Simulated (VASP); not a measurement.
SiNi, 8 atoms in the cell. Symmetry: Pnma, No. 62, orthorhombic system. Conventional cell: a = 5.091 Å, b = 3.304 Å, c = 5.479 Å, α = 90.00°, β = 90.00°, γ = 90.00°. Within 3.5 Å of Si (site symmetry m) lie 7 Ni at 2.24 to 3.41 Å and 10 Si at 2.64 to 3.30 Å. Within 3.0 Å of Ni (site symmetry m) lie 6 Si at 2.24 to 2.35 Å and 4 Ni at 2.64 Å. 

```yaml
Program: VASP 6.6.1
Task: single point
Functional: LDA
Potentials_or_basis: VASP PAW LDA potentials, release 64 (Si, Ni)
Cutoff: 600 eV
k_mesh: 6 × 9 × 6
Occupations: gaussian, width 0.05 eV
Spin: no spin polarisation
Dipole_correction: no
Further_INCAR_settings: ALGO = Normal; EDIFF = 1e-06; NBANDS = 38
```

Potentials or basis: VASP PAW LDA potentials, release 64 (Si, Ni).

The run is started by

```sh
$ cat potpaw_LDA.64/Si/POTCAR potpaw_LDA.64/Ni/POTCAR > POTCAR
$ mpirun -np 1 vasp_std > vasp.out
```

Hardware: 1 thread of Oxide Virtual Turin-like Processor (shared host).

**Question.** How long does it take, and how much memory?

**Answer.** It took 4.6 min on 1 thread of Oxide Virtual Turin-like Processor, on a shared host, peak memory 0.34 GiB. Counts: scf iterations 15, k points 80.
